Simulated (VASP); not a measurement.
# CdSb2O4 (Fd-3m) in VASP: single point with PBE

Aim: the single point of CdSb2O4 with PBE.

All numbers are computed with VASP 6.6.1; they aren't measurements. Logs are shortened: lines on timing, memory, paths and dates and some standing lists are left out, and cuts for length are marked.

## Step 1: The cell of the first run

Symmetry: Fd-3m, No. 227, cubic system. The conventional cell has a = 9.735 Å, b = 9.735 Å, c = 9.735 Å, α = 90.00°, β = 90.00°, γ = 90.00°. Within 3.0 Å of Cd (site symmetry -43m) lie 4 O at 2.25 Å. Sb (site symmetry -3m) has 6 O at 2.35 Å within 3.1 Å. O (site symmetry 3m) has 1 Cd at 2.25 Å and 3 Sb at 2.35 Å within 3.0 Å.

## Step 2: Single point, PBE

INCAR

```
PREC = Accurate
ENCUT = 600
EDIFF = 1E-6
ISMEAR = 0
SIGMA = 0.15
LREAL = F
LASPH = T
NELM = 120
ALGO = Normal
ISIF = 2
LWAVE = F
LCHARG = T
GGA = PE
LELF = T
LVHAR = T
NBANDS = 59
GGA_COMPAT = F
```

KPOINTS

```
Automatic mesh
0
Gamma
  2 2 2
```

POSCAR

```
CdSb2O4
1.0
    0.0000000000      4.8676076842      4.8676076842
    4.8676076842      0.0000000000      4.8676076842
    4.8676076842      4.8676076842      0.0000000000
Cd Sb O
2 4 8
Direct
    0.7500000000      0.7500000000      0.7500000000
    0.5000000000      0.5000000000      0.5000000000
    0.6250000000      0.1250000000      0.1250000000
    0.1250000000      0.1250000000      0.6250000000
    0.1250000000      0.6250000000      0.1250000000
    0.1250000000      0.1250000000      0.1250000000
    0.8834051028      0.8834051028      0.8834051028
    0.8834051028      0.3497846915      0.8834051028
    0.3497846915      0.8834051028      0.8834051028
    0.8834051028      0.8834051028      0.3497846915
    0.9002153085      0.3665948972      0.3665948972
    0.3665948972      0.9002153085      0.3665948972
    0.3665948972      0.3665948972      0.3665948972
    0.3665948972      0.3665948972      0.9002153085
```

Potentials or basis: VASP PAW PBE potentials, release 64 (Cd, Sb, O).

Started as:

```bash
cat potpaw_PBE.64/Cd/POTCAR potpaw_PBE.64/Sb/POTCAR potpaw_PBE.64/O/POTCAR > POTCAR
mpirun -np 1 vasp_std > vasp.out
```

OUTCAR:

```text
PREC = Accurate
   ENCUT = 600
   EDIFF = 1E-6
   ISMEAR = 0
   LREAL = F
   LASPH = T
   NELM = 120
   ISIF = 2
   GGA = PE

 ion  position               nearest neighbor table
   1  0.750  0.750  0.750-   7 2.25   8 2.25   9 2.25  10 2.25
   2  0.500  0.500  0.500-  13 2.25  12 2.25  11 2.25  14 2.25
   3  0.625  0.125  0.125-   8 2.35  12 2.35  10 2.35  14 2.35  13 2.35   7 2.35   6 3.44   4 3.44
                             5 3.44   4 3.44   5 3.44   6 3.44
   4  0.125  0.125  0.625-   8 2.35   9 2.35  11 2.35  12 2.35   7 2.35  13 2.35   6 3.44   3 3.44
                             5 3.44   6 3.44   5 3.44   3 3.44
   5  0.125  0.625  0.125-   9 2.35  11 2.35  10 2.35  14 2.35  13 2.35   7 2.35   6 3.44   4 3.44
                             3 3.44   4 3.44   6 3.44   3 3.44
   6  0.125  0.125  0.125-   8 2.35   9 2.35  10 2.35  11 2.35  12 2.35  14 2.35   3 3.44   4 3.44
                             5 3.44   4 3.44   5 3.44   3 3.44
   7  0.883  0.883  0.883-   1 2.25   3 2.35   4 2.35   5 2.35
   8  0.883  0.350  0.883-   1 2.25   3 2.35   4 2.35   6 2.35
   9  0.350  0.883  0.883-   1 2.25   5 2.35   4 2.35   6 2.35
  10  0.883  0.883  0.350-   1 2.25   3 2.35   5 2.35   6 2.35
  11  0.900  0.367  0.367-   2 2.25   5 2.35   4 2.35   6 2.35
  12  0.367  0.900  0.367-   2 2.25   3 2.35   4 2.35   6 2.35
  13  0.367  0.367  0.367-   2 2.25   3 2.35   4 2.35   5 2.35
  14  0.367  0.367  0.900-   2 2.25   3 2.35   5 2.35   6 2.35

  LATTYP: Found a face centered cubic cell.
 ALAT       =     9.7352153684

  Lattice vectors:

 A1 = (   0.0000000000,   4.8676076842,   4.8676076842)
 A2 = (   4.8676076842,   0.0000000000,   4.8676076842)
 A3 = (   4.8676076842,   4.8676076842,   0.0000000000)

Analysis of symmetry for initial positions (statically):
=====================================================================
 Subroutine PRICEL returns:
 Original cell was already a primitive cell.

 Routine SETGRP: Setting up the symmetry group for a
 face centered cubic supercell.

 Subroutine GETGRP returns: Found 48 space group operations
 (whereof 24 operations were pure point group operations)
 out of a pool of 48 trial point group operations.

The static configuration has the point symmetry T_d .
 The point group associated with its full space group is O_h .

Analysis of symmetry for dynamics (positions and initial velocities):
=====================================================================
 Subroutine PRICEL returns:
 Original cell was already a primitive cell.

 Routine SETGRP: Setting up the symmetry group for a
[... 126 lines left out ...]
   IALGO  =     38    algorithm
   IMIX   =      4    mixing-type and parameters
     AMIX     =   0.40;   BMIX     =  1.00
     AMIX_MAG =   1.60;   BMIX_MAG =  1.00
  volume/ion in A,a.u.               =      16.48       111.18
  Fermi-wavevector in a.u.,A,eV,Ry     =   1.205069  2.277250 19.758258  1.452191
  Thomas-Fermi vector in A             =   2.340776
   LORBIT       =      0    0 simple, 1 ext, 2 COOP (PROOUT), +10 PAW based schemes
   GGA     = PE    functional components
   LHFCALC =     F    Hartree Fock is set to
   AEXX    =    0.0000 exact exchange contribution
   IVDW    =     0    specifies the selected vdW correction
   LEPSILON=     F    determine dielectric tensor
   LRPA    =     F    only Hartree local field effects (RPA)
 non-spin polarized calculation
 Gauss-broadening in eV      SIGMA  =   0.15
  energy-cutoff  :      600.00
  volume of cell :      230.66
 maximum number of plane-waves:      7768
 NGX is ok and might be reduce to    56

 number of electron      92.0000013 magnetization

 Free energy of the ion-electron system (eV)
  ---------------------------------------------------
  ext. energy  EPLUGINS =         0.00000000
  ---------------------------------------------------
  free energy    TOTEN  =       -71.11409283 eV

  energy without entropy =      -71.11265562  energy(sigma->0) =      -71.11337422

 E-fermi :   5.1436     XC(G=0):  -9.9421

 val. band max:        4.8266890783   @ k =   0.5000   0.5000   0.0000
 cond. band min:       5.4470845231   @ k =   0.5000   0.0000   0.0000
 fundamental gap:      0.6203954447
 Fermi energy:         5.1435773602

 k-point     1 :       0.0000    0.0000    0.0000
  band No.  band energies     occupation
      1     -14.0738      2.00000
      2     -13.2392      2.00000
      3     -13.0993      2.00000
      4     -13.0993      2.00000
      5     -13.0993      2.00000
      6     -12.8754      2.00000
[... 172 lines left out ...]
     57       9.5878      0.00000
     58       9.5878      0.00000
 [bands above 58 left out]

------------------------ aborting loop because EDIFF is reached ----------------------------------------

  FORCE on cell =-STRESS in cart. coord.  units (eV):
  Direction    XX          YY          ZZ          XY          YZ          ZX
  --------------------------------------------------------------------------------------
  -------------------------------------------------------------------------------------
  Total       -0.1442314     -0.1442314     -0.1442314      0.0000000      0.0000000      0.0000000
  in kB       -1.0018292     -1.0018292     -1.0018292      0.0000000      0.0000000      0.0000000
  external PRESSURE =      -1.0018292 kB  Pullay stress =       0.0000000 kB

 VOLUME and BASIS-vectors are now :
 -----------------------------------------------------------------------------
  energy-cutoff  :      600.00
  volume of cell :      230.66
      direct lattice vectors                 reciprocal lattice vectors
     0.000000000  4.867607684  4.867607684    -0.102719864  0.102719864  0.102719864
     4.867607684  0.000000000  4.867607684     0.102719864 -0.102719864  0.102719864
     4.867607684  4.867607684  0.000000000     0.102719864  0.102719864 -0.102719864

 POSITION                                       TOTAL-FORCE (eV/Angst)
 -----------------------------------------------------------------------------------
      7.30141      7.30141      7.30141        -0.000000     -0.000000     -0.000000
      4.86761      4.86761      4.86761        -0.000000     -0.000000     -0.000000
      1.21690      3.65071      3.65071        -0.000000     -0.000000     -0.000000
      3.65071      3.65071      1.21690        -0.000000     -0.000000     -0.000000
      3.65071      1.21690      3.65071        -0.000000     -0.000000     -0.000000
      1.21690      1.21690      1.21690        -0.000000     -0.000000     -0.000000
      8.60014      8.60014      8.60014         0.092966      0.092966      0.092966
      6.00268      8.60014      6.00268        -0.092966      0.092966     -0.092966
      8.60014      6.00268      6.00268         0.092966     -0.092966     -0.092966
      6.00268      6.00268      8.60014        -0.092966     -0.092966      0.092966
      3.56888      6.16634      6.16634        -0.092966      0.092966      0.092966
      6.16634      3.56888      6.16634         0.092966     -0.092966      0.092966
      3.56888      3.56888      3.56888        -0.092966     -0.092966     -0.092966
      6.16634      6.16634      3.56888         0.092966      0.092966     -0.092966
 -----------------------------------------------------------------------------------
    total drift:                                0.000000      0.000000      0.000000

  FREE ENERGIE OF THE ION-ELECTRON SYSTEM (eV)
  ---------------------------------------------------
  free  energy   TOTEN  =       -71.1140928299 eV

  energy  without entropy=      -71.1126556167  energy(sigma->0) =      -71.11337422
```

stdout:

```text
POSCAR found type information on POSCAR CdSbO
 POSCAR found :  3 types and      14 ions
 scaLAPACK will be used
 LDA part: xc-table for (Slater+PW92), standard interpolation
 POSCAR, INCAR and KPOINTS ok, starting setup
 FFT: planning ... GRIDC
 FFT: planning ... GRID_SOFT
 FFT: planning ... GRID
 WAVECAR not read
 entering main loop
```

Run time: 2.8 min. Hardware: 1 thread of Intel Xeon 8481C, shared host; peak memory 0.42 GiB.

What came out:

```yaml
Free_energy: -71.1141 eV
Pressure: -0.1 GPa
Largest_force: 0.161 eV/Å
Band_gap_on_the_k_mesh: 0.62 eV (least direct gap 0.91 eV)
```

Forces on the atoms (eV/Å):
```
Cd   0.000  0.000  0.000
Cd   0.000  0.000  0.000
Sb   0.000  0.000  0.000
Sb   0.000  0.000  0.000
Sb   0.000  0.000  0.000
Sb   0.000  0.000  0.000
O    0.093  0.093  0.093
O   -0.093  0.093 -0.093
O    0.093 -0.093 -0.093
O   -0.093 -0.093  0.093
O   -0.093  0.093  0.093
O    0.093 -0.093  0.093
O   -0.093 -0.093 -0.093
O    0.093  0.093 -0.093
```

Levels at points of the mesh, in eV from the valence-band top:
```tsv
k point	band 42	band 43	band 44	band 45	band 46	band 47	band 48	band 49	band 50	band 51
(0.00, 0.00, 0.00)	-2.60	-2.60	-0.84	-0.84	-0.84	0.82	1.14	1.14	1.14	3.14
(0.50, 0.00, 0.00)	-2.48	-0.97	-0.57	-0.29	-0.29	0.62	1.91	2.56	2.56	3.00
(0.50, 0.50, 0.00)	-2.57	-0.56	-0.56	0.00	0.00	2.23	2.23	2.35	2.35	3.46
```

Caveat: the k points lie up to 0.56 Å⁻¹ apart; semilocal functionals underestimate gaps, and a narrow one can read as zero; spin-orbit coupling is left out, which moves the levels of the heavy elements. A k mesh can miss the band edges.
